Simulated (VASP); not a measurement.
# CdTe (P1) in VASP: notebook

The runs below take CdTe through single point, with PBE.

Everything below comes from runs of VASP 6.6.1. Logs are shortened: lines on timing, memory, paths and dates and some standing lists are left out, and cuts for length are marked.

**1. The cell of the first run**

The typed cell holds 4 atoms: a = 9.283 Å, b = 4.642 Å, c = 4.642 Å, α = 60.00°, β = 60.00°, γ = 60.00°.

**2. Single point, PBE**

The input, INCAR:

```
SYSTEM = CdTe
PREC = Accurate ; ENCUT = 520
EDIFF = 1E-6 ; ISMEAR = -1
SIGMA = 0.08 ; LREAL = .False.
LASPH = .True. ; NELM = 60
ALGO = Normal ; ISIF = 2
LWAVE = .False. ; LCHARG = .True.
GGA = PE ; LELF = .True.
LVHAR = .True. ; NBANDS = 26
```

The input, KPOINTS:

```
regular mesh
0
Gamma
  3 5 5
  0 0 0
```

The input, POSCAR:

```
CdTe
1.0
    0.0000000000      6.5642271124      6.5642271124
    3.2821135562      0.0000000000      3.2821135562
    3.2821135562      3.2821135562      0.0000000000
Cd Te
2 2
Direct
    0.0025563558     -0.0231995325      0.0135103491
    0.5192041564     -0.0017327249     -0.0068461982
    0.3615740984      0.7506777136      0.7804253132
    0.8692551160      0.7712874514      0.7137035206
```

Potentials or basis: VASP PAW PBE potentials, release 64 (Cd, Te).

Command:

```bash
cat potpaw_PBE.64/Cd/POTCAR potpaw_PBE.64/Te/POTCAR > POTCAR
mpirun -np 1 vasp_std > vasp.out
```

OUTCAR:

```text
SYSTEM = CdTe
   PREC = Accurate
   ENCUT = 520
   EDIFF = 1E-6
   ISMEAR = -1
   LREAL = .False.
   LASPH = .True.
   NELM = 60
   ISIF = 2
   GGA = PE

 ion  position               nearest neighbor table
   1  0.003  0.977  0.014-   4 2.66   3 2.72   4 2.93   4 3.02
   2  0.519  0.998  0.993-   4 2.66   3 2.86   3 2.95   3 2.99
   3  0.362  0.751  0.780-   1 2.72   2 2.86   2 2.95   2 2.99
   4  0.869  0.771  0.714-   1 2.66   2 2.66   1 2.93   1 3.02

  LATTYP: Found a trigonal (rhomboedric) cell.
 ALAT       =     8.0395034906
 COS(alpha) =     0.8333333333

  Lattice vectors:

 A1 = (   3.2821135562,  -3.2821135562,  -6.5642271124)
 A2 = (   6.5642271124,  -3.2821135562,  -3.2821135562)
 A3 = (   3.2821135562,  -6.5642271124,  -3.2821135562)

Analysis of symmetry for initial positions (statically):
=====================================================================
 Subroutine PRICEL returns:
 Original cell was already a primitive cell.

 Routine SETGRP: Setting up the symmetry group for a
 trigonal (rhombohedral) supercell.

 Subroutine GETGRP returns: Found  1 space group operations
 (whereof  1 operations were pure point group operations)
 out of a pool of 12 trial point group operations.

The static configuration has the point symmetry C_1 .

Analysis of symmetry for dynamics (positions and initial velocities):
=====================================================================
 Subroutine PRICEL returns:
 Original cell was already a primitive cell.

 Routine SETGRP: Setting up the symmetry group for a
 trigonal (rhombohedral) supercell.

 Subroutine GETGRP returns: Found  1 space group operations
 (whereof  1 operations were pure point group operations)
 out of a pool of 12 trial point group operations.

The dynamic configuration has the point symmetry C_1 .

 Subroutine INISYM returns: Found  1 space group operations
 (whereof  1 operations are pure point group operations),
 and found     1 'primitive' translations

----------------------------------------------------------------------------------------

                                     Primitive cell

  volume of cell :     141.4232

  direct lattice vectors                    reciprocal lattice vectors
     0.000000000  6.564227112  6.564227112    -0.076170430  0.076170430  0.076170430
     3.282113556  0.000000000  3.282113556     0.152340859 -0.152340859  0.152340859
     3.282113556  3.282113556  0.000000000     0.152340859  0.152340859 -0.152340859

  length of vectors
     9.283219009  4.641609504  4.641609504     0.131931054  0.263862109  0.263862109

[... 109 lines left out ...]
   NSW    =      0    number of steps for IOM
   IBRION =     -1    ionic relax: 0-MD 1-quasi-New 2-CG
   NFREE  =      0    steps in history (QN), initial steepest desc. (CG)
   ISIF   =      2    stress and relaxation
   ISYM   =      2    0-nonsym 1-usesym 2-fastsym
   POTIM  = 0.5000    time-step for ionic-motion
   TEBEG  =    0.0;   TEEND  =   0.0 temperature during run
   PSTRESS=    0.0 pullay stress
   NELECT =      36.0000    total number of electrons
   NUPDOWN=      -1.0000    fix difference up-down
   EMIN   =  10.00;   EMAX   =-10.00  energy-range for DOS
   EFERMI =   0.00;   METHOD = LEGACY
   ISMEAR =    -1;   SIGMA  =   0.08  broadening in eV -4-tet -1-fermi 0-gaus
   EFERMI_NEDOS =   21; number of points for ismear=-14 and -15
   IALGO  =     38    algorithm
   IMIX   =      4    mixing-type and parameters
     AMIX     =   0.40;   BMIX     =  1.00
     AMIX_MAG =   1.60;   BMIX_MAG =  1.00
  volume/ion in A,a.u.               =      35.36       238.59
  Fermi-wavevector in a.u.,A,eV,Ry     =   1.037533  1.960654 14.646338  1.076475
  Thomas-Fermi vector in A             =   2.171976
   LORBIT       =      0    0 simple, 1 ext, 2 COOP (PROOUT), +10 PAW based schemes
   GGA     = PE    functional components
   LHFCALC =     F    Hartree Fock is set to
   AEXX    =    0.0000 exact exchange contribution
   IVDW    =     0    specifies the selected vdW correction
   LEPSILON=     F    determine dielectric tensor
   LRPA    =     F    only Hartree local field effects (RPA)
 non-spin polarized calculation
  energy-cutoff  :      520.00
  volume of cell :      141.42
 maximum number of plane-waves:      3834
 NGX is ok and might be reduce to    70
   NGX = 35   NGY = 17   NGZ = 17

 number of electron      36.0000001 magnetization

 Free energy of the ion-electron system (eV)
  ---------------------------------------------------
  ext. energy  EPLUGINS =         0.00000000
  ---------------------------------------------------
  free energy    TOTEN  =        -9.31057852 eV

  energy without entropy =       -9.30963874  energy(sigma->0) =       -9.31010863

 E-fermi :   2.4361     XC(G=0):  -8.4137

 val. band max:        2.1141074367   @ k =   0.0000   0.0000   0.0000
 cond. band min:       2.6836688603   @ k =   0.0000   0.0000   0.0000
 fundamental gap:      0.5695614236
 Fermi energy:         2.4360688218

 k-point     1 :       0.0000    0.0000    0.0000
  band No.  band energies     occupation
      1      -9.1136      2.00000
      2      -8.5236      2.00000
      3      -6.3587      2.00000
      4      -6.2611      2.00000
      5      -6.2180      2.00000
      6      -6.1021      2.00000
[... 685 lines left out ...]
     25       9.7736      0.00000
     26      10.0646      0.00000

 [... further k-points ...]

------------------------ aborting loop because EDIFF is reached ----------------------------------------

  FORCE on cell =-STRESS in cart. coord.  units (eV):
  Direction    XX          YY          ZZ          XY          YZ          ZX
  --------------------------------------------------------------------------------------
  -------------------------------------------------------------------------------------
  Total        1.9342380      1.4204774      1.7255137     -0.6006509      0.5217136     -2.1596434
  in kB       21.9128920     16.0925215     19.5482640     -6.8047460      5.9104694    -24.4664995
  external PRESSURE =      19.1845592 kB  Pullay stress =       0.0000000 kB

 VOLUME and BASIS-vectors are now :
 -----------------------------------------------------------------------------
  energy-cutoff  :      520.00
  volume of cell :      141.42
      direct lattice vectors                 reciprocal lattice vectors
     0.000000000  6.564227112  6.564227112    -0.076170430  0.076170430  0.076170430
     3.282113556  0.000000000  3.282113556     0.152340859 -0.152340859  0.152340859
     3.282113556  3.282113556  0.000000000     0.152340859  0.152340859 -0.152340859

 POSITION                                       TOTAL-FORCE (eV/Angst)
 -----------------------------------------------------------------------------------
      3.25031      0.06112      3.22275        -0.281095     -1.036630      0.371789
      6.53607      6.66782      6.68460         0.719882     -0.556807     -0.888855
      5.02525      4.93490      4.83726        -0.504563      0.278261      0.728255
      4.87391      8.04844      8.23744         0.065776      1.315175     -0.211189
 -----------------------------------------------------------------------------------
    total drift:                                0.000050     -0.000240      0.000040

  FREE ENERGIE OF THE ION-ELECTRON SYSTEM (eV)
  ---------------------------------------------------
  free  energy   TOTEN  =        -9.3105785158 eV

  energy  without entropy=       -9.3096387437  energy(sigma->0) =       -9.31010863
```

OSZICAR:

```text
N       E                     dE             d eps       ncg     rms          rms(c)
DAV:   1     0.221690697712E+03    0.22169E+03   -0.16329E+04  1984   0.120E+03
DAV:   2     0.100246364131E+01   -0.22069E+03   -0.21364E+03  2164   0.287E+02
DAV:   3    -0.968172617501E+01   -0.10684E+02   -0.10637E+02  2370   0.643E+01
DAV:   4    -0.982001124224E+01   -0.13829E+00   -0.13821E+00  2544   0.626E+00
DAV:   5    -0.982141255657E+01   -0.14013E-02   -0.14013E-02  2286   0.660E-01    0.772E+00
DAV:   6    -0.934046477582E+01    0.48095E+00   -0.93903E-01  2138   0.921E+00    0.632E+00
DAV:   7    -0.930939222578E+01    0.31073E-01   -0.37232E-01  2160   0.310E+00    0.221E+00
DAV:   8    -0.930990361954E+01   -0.51139E-03   -0.34799E-02  2082   0.180E+00    0.833E-01
DAV:   9    -0.931058829242E+01   -0.68467E-03   -0.41193E-03  2246   0.618E-01    0.197E-01
DAV:  10    -0.931049788445E+01    0.90408E-04   -0.71094E-04  2092   0.266E-01    0.898E-02
DAV:  11    -0.931057158470E+01   -0.73700E-04   -0.29523E-04  2070   0.127E-01    0.359E-02
DAV:  12    -0.931057096233E+01    0.62237E-06   -0.37340E-05  2274   0.615E-02    0.196E-02
DAV:  13    -0.931057597119E+01   -0.50089E-05   -0.88255E-06  2046   0.140E-02    0.795E-03
DAV:  14    -0.931057831222E+01   -0.23410E-05   -0.45368E-06  1772   0.112E-02    0.255E-03
DAV:  15    -0.931057851583E+01   -0.20360E-06   -0.21469E-07  1370   0.358E-03
   1 F= -.93105785E+01 E0= -.93101086E+01  d E =-.939772E-03
```

stdout:

```text
POSCAR found type information on POSCAR CdTe
 POSCAR found :  2 types and       4 ions
 scaLAPACK will be used
 LDA part: xc-table for (Slater+PW92), standard interpolation
 -----------------------------------------------------------------------------
|                                                                             |
|           W    W    AA    RRRRR   N    N  II  N    N   GGGG   !!!           |
|           W    W   A  A   R    R  NN   N  II  NN   N  G    G  !!!           |
|           W    W  A    A  R    R  N N  N  II  N N  N  G       !!!           |
|           W WW W  AAAAAA  RRRRR   N  N N  II  N  N N  G  GGG   !            |
|           WW  WW  A    A  R   R   N   NN  II  N   NN  G    G                |
|           W    W  A    A  R    R  N    N  II  N    N   GGGG   !!!           |
|                                                                             |
|     Your reciprocal lattice and k-lattice belong to different lattice       |
|     classes:                                                                |
|                                                                             |
|        The reciprocal lattice is rhombohedral (trigonal),                   |
|        whereas your k-lattice is base-centered monoclinic.                  |
|                                                                             |
|     Results are often still useful ...                                      |
|                                                                             |
 -----------------------------------------------------------------------------

 POSCAR, INCAR and KPOINTS ok, starting setup
 FFT: planning ... GRIDC
 FFT: planning ... GRID_SOFT
 FFT: planning ... GRID
 WAVECAR not read
 entering main loop
```

It took 2.3 min on 1 thread of Intel Xeon Platinum 8259CL at 2.50GHz (Skylake/Cascade Lake), shared host; peak memory 0.35 GiB.

What came out:

```yaml
Free_energy: -9.3106 eV
Pressure: 1.9 GPa
Largest_force: 1.334 eV/Å
Band_gap_on_the_k_mesh: 0.57 eV, direct
```

Forces in eV/Å, atoms in the order of the input:
```
Cd  -0.281 -1.037  0.372
Cd   0.720 -0.557 -0.889
Te  -0.505  0.278  0.728
Te   0.066  1.315 -0.211
```

Stress tensor (GPa, compression positive):
```
 2.19 -0.68 -2.45
-0.68  1.61  0.59
-2.45  0.59  1.95
```

Caveat: spin-orbit coupling is left out, which moves the levels of the heavy elements; forces of over 1 eV/Å act on the atoms, so gaps and moduli don't describe the material at rest.

**3. Single point, PBE**

The input, INCAR:

```
  ALGO = Normal
  EDIFF = 1E-6
  ENCUT = 400
  GGA = PE
  GGA_COMPAT = F
  ISIF = 2
  ISMEAR = -1
  LASPH = T
  LCHARG = F
  LREAL = F
  LWAVE = F
  NBANDS = 26
  NELM = 120
  PREC = Accurate
  SIGMA = 0.08
```

The input, KPOINTS:

```
k-points
0
Gamma
  3 5 5
```

The input, POSCAR:

```
CdTe
1.0
    0.0000000000      6.5642271124      6.5642271124
    3.2821135562      0.0000000000      3.2821135562
    3.2821135562      3.2821135562      0.0000000000
Cd Te
2 2
Direct
    0.0025581839     -0.0232101963      0.0135277160
    0.5192126874     -0.0017354671     -0.0068565574
    0.3615708993      0.7506774089      0.7804286647
    0.8692492509      0.7712991817      0.7136942278
```

Potentials or basis: VASP PAW PBE potentials, release 64 (Cd, Te).

Command:

```bash
cat potpaw_PBE.64/Cd/POTCAR potpaw_PBE.64/Te/POTCAR > POTCAR
mpirun -np 1 vasp_std > vasp.out
```

Run time: 79 s. Hardware: 1 thread of Intel Xeon Platinum 8488C (Sapphire Rapids), shared host; peak memory 0.28 GiB.

Results (log left out):

* Free energy: -9.3059 eV
* Pressure: 1.6 GPa
* Largest force: 1.335 eV/Å
* Band gap on the k mesh: 0.57 eV, direct

Forces on the atoms (eV/Å):
```
Cd  -0.281 -1.038  0.372
Cd   0.720 -0.557 -0.890
Te  -0.505  0.278  0.729
Te   0.066  1.316 -0.211
```

Stress tensor (GPa, compression positive):
```
 1.89 -0.68 -2.45
-0.68  1.31  0.59
-2.45  0.59  1.66
```

Levels at points of the mesh, in eV from the valence-band top:
| k point | band 16 | band 17 | band 18 | band 19 | band 20 | band 21 |
| --- | --- | --- | --- | --- | --- | --- |
| (0.00, 0.00, 0.00) | -0.27 | -0.03 | 0.00 | 0.57 | 1.93 | 4.36 |

Caveat: spin-orbit coupling is left out, which moves the levels of the heavy elements; forces of over 1 eV/Å act on the atoms, so gaps and moduli don't describe the material at rest. Expect the measured gap to be larger: semilocal functionals such as PBE lack the derivative discontinuity.
